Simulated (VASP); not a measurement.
# Mg3Zn2O5 in VASP: notebook

Runs on Mg3Zn2O5. Level: PBE. Tasks: single point.

Everything below comes from runs of VASP 6.6.1. Logs are shortened: lines on timing, memory, paths and dates and some standing lists are left out, and cuts for length are marked.

**1. The cell of the first run**

Symmetry: I4/mmm, No. 139, tetragonal system. The conventional cell has a = 3.031 Å, b = 3.031 Å, c = 21.441 Å, α = 90.00°, β = 90.00°, γ = 90.00°. Mg (site symmetry 4mm) has 6 O at 2.13 to 2.14 Å within 2.8 Å. Within 2.8 Å of Mg (site symmetry 4/mmm) lie 6 O at 2.11 to 2.14 Å. Zn (site symmetry 4mm) has 6 O at 2.14 to 2.18 Å within 2.8 Å. O (site symmetry 4/mmm) has 6 Mg at 2.13 to 2.14 Å within 2.8 Å. Within 2.8 Å of O (site symmetry 4mm) lie 5 Mg at 2.11 to 2.14 Å and 1 Zn at 2.17 Å. Within 2.8 Å of O (site symmetry 4mm) lie 1 Mg at 2.13 Å and 5 Zn at 2.14 to 2.18 Å.

**2. Single point, PBE**

INCAR reads:

```
ALGO = Normal
EDIFF = 1E-6
ENCUT = 520
GGA = PE
ISIF = 2
ISMEAR = 0
LASPH = T
LCHARG = F
LREAL = F
LWAVE = F
NBANDS = 41
NELM = 80
PREC = Accurate
SIGMA = 0.1
```

KPOINTS reads:

```
k-points
0
Gamma
  4 4 4
```

POSCAR reads:

```
Mg3Zn2O5
1.0
    0.0000000000     -3.0307291222      0.0000000000
    3.0307291222      0.0000000000      0.0000000000
   -1.5153645611      1.5153645611     10.7206203508
Mg Zn O
3 2 5
Direct
    0.5995578377      0.5995578377      0.1991156754
    0.0000000000      0.0000000000      0.0000000000
    0.4004421623      0.4004421623      0.8008843246
    0.8003084748      0.8003084748      0.6006169496
    0.1996915252      0.1996915252      0.3993830504
    0.5000000000      0.5000000000      1.0000000000
    0.9015714542      0.9015714542      0.8031429084
    0.3011547952      0.3011547952      0.6023095904
    0.6988452048      0.6988452048      0.3976904096
    0.0984285458      0.0984285458      0.1968570916
```

Potentials or basis: VASP PAW PBE potentials, release 64 (Mg, Zn, O).

Launch:

```console
cat potpaw_PBE.64/Mg/POTCAR potpaw_PBE.64/Zn/POTCAR potpaw_PBE.64/O/POTCAR > POTCAR
mpirun -np 1 vasp_std > vasp.out
```

OUTCAR:

```text
EDIFF = 1E-6
   ENCUT = 520
   GGA = PE
   ISIF = 2
   ISMEAR = 0
   LASPH = T
   LREAL = F
   NELM = 80
   PREC = Accurate

 ion  position               nearest neighbor table
   1  0.600  0.600  0.199-   9 2.13   6 2.13  10 2.14  10 2.14  10 2.14  10 2.14   2 3.02   2 3.02
                             2 3.02   2 3.02   5 3.03   5 3.03   5 3.03   5 3.03
   2  0.000  0.000  0.000-   7 2.11  10 2.11   6 2.14   6 2.14   6 2.14   6 2.14   3 3.02   1 3.02
                             3 3.02   1 3.02   3 3.02   1 3.02   3 3.02   1 3.02
   3  0.400  0.400  0.801-   8 2.13   6 2.13   7 2.14   7 2.14   7 2.14   7 2.14   2 3.02   2 3.02
                             2 3.02   2 3.02   4 3.03   4 3.03   4 3.03   4 3.03
   4  0.800  0.800  0.601-   8 2.14   8 2.14   8 2.14   8 2.14   7 2.17   9 2.18   3 3.03   3 3.03
                             3 3.03   3 3.03   5 3.04   5 3.04   5 3.04   5 3.04
   5  0.200  0.200  0.399-   9 2.14   9 2.14   9 2.14   9 2.14  10 2.17   8 2.18   1 3.03   1 3.03
                             1 3.03   1 3.03   4 3.04   4 3.04   4 3.04   4 3.04
   6  0.500  0.500  0.000-   1 2.13   3 2.13   2 2.14   2 2.14   2 2.14   2 2.14
   7  0.902  0.902  0.803-   2 2.11   3 2.14   3 2.14   3 2.14   3 2.14   4 2.17
   8  0.301  0.301  0.602-   3 2.13   4 2.14   4 2.14   4 2.14   4 2.14   5 2.18
   9  0.699  0.699  0.398-   1 2.13   5 2.14   5 2.14   5 2.14   5 2.14   4 2.18
  10  0.098  0.098  0.197-   2 2.11   1 2.14   1 2.14   1 2.14   1 2.14   5 2.17

  LATTYP: Found a body centered tetragonal cell.
 ALAT       =     3.0307291222
 C/A-ratio  =     7.0746146677

  Lattice vectors:

 A1 = (  -1.5153645611,  -1.5153645611, -10.7206203508)
 A2 = (   1.5153645611,   1.5153645611, -10.7206203508)
 A3 = (   1.5153645611,  -1.5153645611,  10.7206203508)

Analysis of symmetry for initial positions (statically):
=====================================================================
 Subroutine PRICEL returns:
 Original cell was already a primitive cell.

 Routine SETGRP: Setting up the symmetry group for a
 body centered tetragonal supercell.

 Subroutine GETGRP returns: Found 16 space group operations
 (whereof 16 operations were pure point group operations)
 out of a pool of 16 trial point group operations.

The static configuration has the point symmetry D_4h.

Analysis of symmetry for dynamics (positions and initial velocities):
=====================================================================
 Subroutine PRICEL returns:
 Original cell was already a primitive cell.

 Routine SETGRP: Setting up the symmetry group for a
 body centered tetragonal supercell.

 Subroutine GETGRP returns: Found 16 space group operations
 (whereof 16 operations were pure point group operations)
 out of a pool of 16 trial point group operations.

The dynamic configuration has the point symmetry D_4h.

 Subroutine INISYM returns: Found 16 space group operations
 (whereof 16 operations are pure point group operations),
 and found     1 'primitive' translations

----------------------------------------------------------------------------------------

                                     Primitive cell

  volume of cell :      98.4723

  direct lattice vectors                    reciprocal lattice vectors
     0.000000000 -3.030729122  0.000000000     0.000000000 -0.329953605  0.046639092
     3.030729122  0.000000000  0.000000000     0.329953605  0.000000000  0.046639092
    -1.515364561  1.515364561 10.720620351     0.000000000  0.000000000  0.093278184

  length of vectors
     3.030729122  3.030729122 10.932719708     0.333233531  0.333233531  0.093278184

  position of ions in fractional coordinates (direct lattice)
     0.599557838  0.599557838  0.199115675
     0.000000000  0.000000000  0.000000000
     0.400442162  0.400442162  0.800884325
     0.800308475  0.800308475  0.600616950
     0.199691525  0.199691525  0.399383050
     0.500000000  0.500000000  0.000000000
     0.901571454  0.901571454  0.803142908
     0.301154795  0.301154795  0.602309590
     0.698845205  0.698845205  0.397690410
     0.098428546  0.098428546  0.196857092

  ion indices of the primitive-cell ions
   primitive index   ion index
                 1           1
                 2           2
                 3           3
                 4           4
                 5           5
                 6           6
                 7           7
                 8           8
                 9           9
                10          10

----------------------------------------------------------------------------------------

 KPOINTS: k-points

Automatic generation of k-mesh.
 Grid dimensions read from file:
 generate k-points for:    4    4    4

 Generating k-lattice:

  Cartesian coordinates                     Fractional coordinates (reciprocal lattice)
     0.000000000 -0.082488401  0.011659773     0.250000000  0.000000000 -0.000000000
     0.082488401  0.000000000  0.011659773     0.000000000  0.250000000 -0.000000000
     0.000000000  0.000000000  0.023319546     0.000000000  0.000000000  0.250000000

  Length of vectors
     0.083308383  0.083308383  0.023319546

  Shift w.r.t. Gamma in fractional coordinates (k-lattice)
     0.000000000  0.000000000  0.000000000

 Subroutine IBZKPT returns following result:
 ===========================================

 Found     13 irreducible k-points:

 Following reciprocal coordinates:
            Coordinates               Weight
  0.000000  0.000000  0.000000      1.000000
  0.250000  0.000000  0.000000      8.000000
  0.500000  0.000000  0.000000      4.000000
  0.250000  0.250000  0.000000      8.000000
  0.500000  0.250000  0.000000     16.000000
 -0.250000  0.250000  0.000000      4.000000
  0.500000  0.500000  0.000000      2.000000
  0.000000  0.000000  0.250000      2.000000
  0.250000  0.000000  0.250000      8.000000
  0.500000  0.000000  0.250000      4.000000
  0.250000  0.250000  0.250000      4.000000
  0.500000  0.500000  0.250000      2.000000
  0.000000  0.000000  0.500000      1.000000
   k-points           NKPTS =     13   k-points in BZ     NKDIM =     13   number of bands    NBANDS=     41
   number of dos      NEDOS =    301   number of ions     NIONS =     10
   total plane-waves  NPLWV =  48384
   dimension x,y,z NGX =    24 NGY =   24 NGZ =   84
   dimension x,y,z NGXF=    48 NGYF=   48 NGZF=  168
   ions per type =               3   2   5
   NGX,Y,Z   is equivalent  to a cutoff of  13.16, 13.16, 12.77 a.u.
   NGXF,Y,Z  is equivalent  to a cutoff of  26.33, 26.33, 25.55 a.u.
 SYSTEM =  unknown system
   PREC   = accura    normal or accurate (medium, high low for compatibility)
   ISTART =      0    job   : 0-new  1-cont  2-samecut
   ICHARG =      2    charge: 1-file 2-atom 10-const
   ISPIN  =      1    spin polarized calculation?
   LNONCOLLINEAR =      F non collinear calculations
   LSORBIT =      F    spin-orbit coupling
   LASPH  =      T    aspherical Exc in radial PAW
   ENCUT  =  520.0 eV  38.22 Ry    6.18 a.u.   5.64  5.64 20.33*2*pi/ulx,y,z
   NELM   =     80;   NELMIN=  2; NELMDL= -5     # of ELM steps
   EDIFF  = 0.1E-05   stopping-criterion for ELM
   LREAL  =      F    real-space projection
   EDIFFG = 0.1E-04   stopping-criterion for IOM
   NSW    =      0    number of steps for IOM
   IBRION =     -1    ionic relax: 0-MD 1-quasi-New 2-CG
   NFREE  =      0    steps in history (QN), initial steepest desc. (CG)
   ISIF   =      2    stress and relaxation
   ISYM   =      2    0-nonsym 1-usesym 2-fastsym
   POTIM  = 0.5000    time-step for ionic-motion
   TEBEG  =    0.0;   TEEND  =   0.0 temperature during run
   PSTRESS=    0.0 pullay stress
   NELECT =      60.0000    total number of electrons
   NUPDOWN=      -1.0000    fix difference up-down
   EMIN   =  10.00;   EMAX   =-10.00  energy-range for DOS
   EFERMI =   0.00;   METHOD = LEGACY
   ISMEAR =     0;   SIGMA  =   0.10  broadening in eV -4-tet -1-fermi 0-gaus
   EFERMI_NEDOS =   21; number of points for ismear=-14 and -15
   IALGO  =     38    algorithm
   IMIX   =      4    mixing-type and parameters
     AMIX     =   0.40;   BMIX     =  1.00
     AMIX_MAG =   1.60;   BMIX_MAG =  1.00
  volume/ion in A,a.u.               =       9.85        66.45
  Fermi-wavevector in a.u.,A,eV,Ry     =   1.387886  2.622725 26.207925  1.926228
  Thomas-Fermi vector in A             =   2.512065
   LORBIT       =      0    0 simple, 1 ext, 2 COOP (PROOUT), +10 PAW based schemes
   GGA     = PE    functional components
   LHFCALC =     F    Hartree Fock is set to
   AEXX    =    0.0000 exact exchange contribution
   IVDW    =     0    specifies the selected vdW correction
   LEPSILON=     F    determine dielectric tensor
   LRPA    =     F    only Hartree local field effects (RPA)
 non-spin polarized calculation
 Gauss-broadening in eV      SIGMA  =   0.10
  energy-cutoff  :      520.00
  volume of cell :       98.47
 maximum number of plane-waves:      2672
 NGX is ok and might be reduce to    24

 number of electron      59.9999990 magnetization

 Free energy of the ion-electron system (eV)
  ---------------------------------------------------
  ext. energy  EPLUGINS =         0.00000000
  ---------------------------------------------------
  free energy    TOTEN  =       -52.96604045 eV

  energy without entropy =      -52.96604045  energy(sigma->0) =      -52.96604045

 E-fermi :   3.6984     XC(G=0): -11.4043

 val. band max:        3.1895288786   @ k =   0.5000   0.0000   0.2500
 cond. band min:       5.2141973036   @ k =   0.0000   0.0000   0.0000
 fundamental gap:      2.0246684250
 Fermi energy:         3.6984354207

 k-point     1 :       0.0000    0.0000    0.0000
  band No.  band energies     occupation
      1     -14.9819      2.00000
      2     -14.4131      2.00000
      3     -14.3048      2.00000
      4     -13.6994      2.00000
      5     -13.3443      2.00000
      6      -2.2955      2.00000
[... 33 lines left out ...]
     40      15.3227      0.00000
     41      15.8340      0.00000

 k-point     2 :       0.2500    0.0000    0.0000
  band No.  band energies     occupation
      1     -14.5829      2.00000
      2     -14.1505      2.00000
      3     -13.9687      2.00000
      4     -13.5980      2.00000
      5     -13.2838      2.00000
      6      -2.6559      2.00000
[... 33 lines left out ...]
     40      14.4349      0.00000
     41      14.8886      0.00000

 k-point     3 :       0.5000    0.0000    0.0000
  band No.  band energies     occupation
      1     -13.9156      2.00000
      2     -13.9149      2.00000
      3     -13.5638      2.00000
      4     -13.5293      2.00000
      5     -13.4037      2.00000
      6      -3.5725      2.00000
[... 33 lines left out ...]
     40      14.4541      0.00000
     41      15.2620      0.00000

 k-point     4 :       0.2500    0.2500    0.0000
  band No.  band energies     occupation
      1     -14.2771      2.00000
      2     -13.9494      2.00000
      3     -13.7169      2.00000
      4     -13.5025      2.00000
      5     -13.2203      2.00000
      6      -2.8311      2.00000
[... 341 lines left out ...]
     40      13.8828      0.00000
     41      13.9315      0.00000

 k-point    12 :       0.5000    0.5000    0.2500
  band No.  band energies     occupation
      1     -13.6977      2.00000
      2     -13.6972      2.00000
      3     -13.2678      2.00000
      4     -13.2419      2.00000
      5     -13.1100      2.00000
      6      -2.1516      2.00000
[... 33 lines left out ...]
     40      13.7305      0.00000
     41      13.7516      0.00000

 k-point    13 :       0.0000    0.0000    0.5000
  band No.  band energies     occupation
      1     -14.9516      2.00000
      2     -14.5893      2.00000
      3     -14.0396      2.00000
      4     -13.8473      2.00000
      5     -13.3153      2.00000
      6      -2.1819      2.00000
[... 33 lines left out ...]
     40      15.2504      0.00000
     41      15.7150      0.00000

------------------------ aborting loop because EDIFF is reached ----------------------------------------

  FORCE on cell =-STRESS in cart. coord.  units (eV):
  Direction    XX          YY          ZZ          XY          YZ          ZX
  --------------------------------------------------------------------------------------
  -------------------------------------------------------------------------------------
  Total        0.0743020      0.0743020     -0.1817879      0.0000000     -0.0000000      0.0000000
  in kB        1.2089178      1.2089178     -2.9577494      0.0000000     -0.0000000      0.0000000
  external PRESSURE =      -0.1799713 kB  Pullay stress =       0.0000000 kB

 VOLUME and BASIS-vectors are now :
 -----------------------------------------------------------------------------
  energy-cutoff  :      520.00
  volume of cell :       98.47
      direct lattice vectors                 reciprocal lattice vectors
     0.000000000 -3.030729122  0.000000000     0.000000000 -0.329953605  0.046639092
     3.030729122  0.000000000  0.000000000     0.329953605  0.000000000  0.046639092
    -1.515364561  1.515364561 10.720620351     0.000000000  0.000000000  0.093278184

 POSITION                                       TOTAL-FORCE (eV/Angst)
 -----------------------------------------------------------------------------------
      1.51536     -1.51536      2.13464         0.000000     -0.000000      0.002983
      0.00000      0.00000      0.00000         0.000000     -0.000000      0.000000
      0.00000     -0.00000      8.58598        -0.000000      0.000000     -0.002983
      1.51536     -1.51536      6.43899        -0.000000      0.000000     -0.001077
      0.00000     -0.00000      4.28163         0.000000     -0.000000      0.001077
      1.51536     -1.51536      0.00000        -0.000000      0.000000      0.000000
      1.51536     -1.51536      8.61019         0.000000     -0.000000      0.038096
      0.00000      0.00000      6.45713         0.000000     -0.000000      0.038144
      1.51536     -1.51536      4.26349         0.000000     -0.000000     -0.038144
     -0.00000      0.00000      2.11043         0.000000     -0.000000     -0.038096
 -----------------------------------------------------------------------------------
    total drift:                               -0.000000     -0.000000     -0.000000

  FREE ENERGIE OF THE ION-ELECTRON SYSTEM (eV)
  ---------------------------------------------------
  free  energy   TOTEN  =       -52.9660404516 eV

  energy  without entropy=      -52.9660404516  energy(sigma->0) =      -52.96604045
```

It took 26 s on 1 thread of Intel Xeon 6975P-C (Granite Rapids), shared host; peak memory 0.22 GiB.

What came out:

```
Free energy            : -52.9660 eV
Pressure               : 0.0 GPa
Largest force          : 0.038 eV/Å
Band gap on the k mesh : 2.02 eV (least direct gap 2.88 eV)
```

Forces on the atoms (eV/Å):
```
Mg   0.000  0.000  0.003
Mg   0.000  0.000  0.000
Mg   0.000  0.000 -0.003
Zn   0.000  0.000 -0.001
Zn   0.000  0.000  0.001
O    0.000  0.000  0.000
O    0.000  0.000  0.038
O    0.000  0.000  0.038
O    0.000  0.000 -0.038
O    0.000  0.000 -0.038
```

Stress tensor (GPa, compression positive):
```
 0.12  0.00  0.00
 0.00  0.12  0.00
 0.00  0.00 -0.30
```

Caveat: the k points lie up to 0.52 Å⁻¹ apart. A k mesh can miss the band edges.

(Continued in part 2 of 2.)
